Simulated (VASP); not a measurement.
Input of a VASP 6.6.1 run:

Contents of INCAR:

```
PREC = Accurate
ENCUT = 500
EDIFF = 1E-6
ISMEAR = 0
SIGMA = 0.01
LREAL = False
LASPH = True
NELM = 120
ALGO = Normal
ISIF = 2
LWAVE = False
LCHARG = False
GGA = PE
NBANDS = 64
GGA_COMPAT = False
```

KPOINTS

```
Automatic mesh
0
Gamma
  5 3 1
```

Contents of POSCAR:

```
WSe2
1.0
    3.2499273820      0.0000000284      0.0000000000
   -0.0000000492      5.6290393467      0.0000000000
    0.0000000000      0.0000000000     12.8261208300
W Se
4 8
Direct
    0.0000000000      0.6665863453      0.7500000000
    0.5000000000      0.1665863453      0.7500000000
    0.0000000000      0.3334136547      0.2500000000
    0.5000000000      0.8334136547      0.2500000000
    0.0000000000      0.3332323730      0.8819060083
    0.5000000000      0.8332323730      0.8819060083
    0.0000000000      0.6667676270      0.3819060083
    0.5000000000      0.1667676270      0.3819060083
    0.0000000000      0.3332323730      0.6180939917
    0.5000000000      0.8332323730      0.6180939917
    0.0000000000      0.6667676270      0.1180939917
    0.5000000000      0.1667676270      0.1180939917
```

Potentials or basis: VASP PAW PBE potentials, release 64 (W_sv, Se).

Command:

```sh
$ cat potpaw_PBE.64/W_sv/POTCAR potpaw_PBE.64/Se/POTCAR > POTCAR
$ mpirun -np 1 vasp_std > vasp.out
```

Question: Predict the band gap on the k mesh.

Answer: 0.93 eV.

Question: Estimate the largest force.

Answer: 0.067 eV/Å.

Question: Predict the pressure.

Answer: 6.4 GPa.

Stress tensor (GPa, compression positive):
```
6.73 0.00 0.00
0.00 6.68 0.00
0.00 0.00 5.78
```

Caveat: the k points lie up to 0.49 Å⁻¹ apart; spin-orbit coupling is left out, which moves the levels of the heavy elements; this functional lacks dispersion, which binds layers or chains, so the pressure and a relaxed spacing across them are unreliable. A k mesh can miss the band edges.

Time and hardware: the PBE single point behind this (12 atoms in its input) took 76 s of wall time on one MPI rank of Intel Xeon (Emerald Rapids). The host was shared with other jobs, which can slow a run.
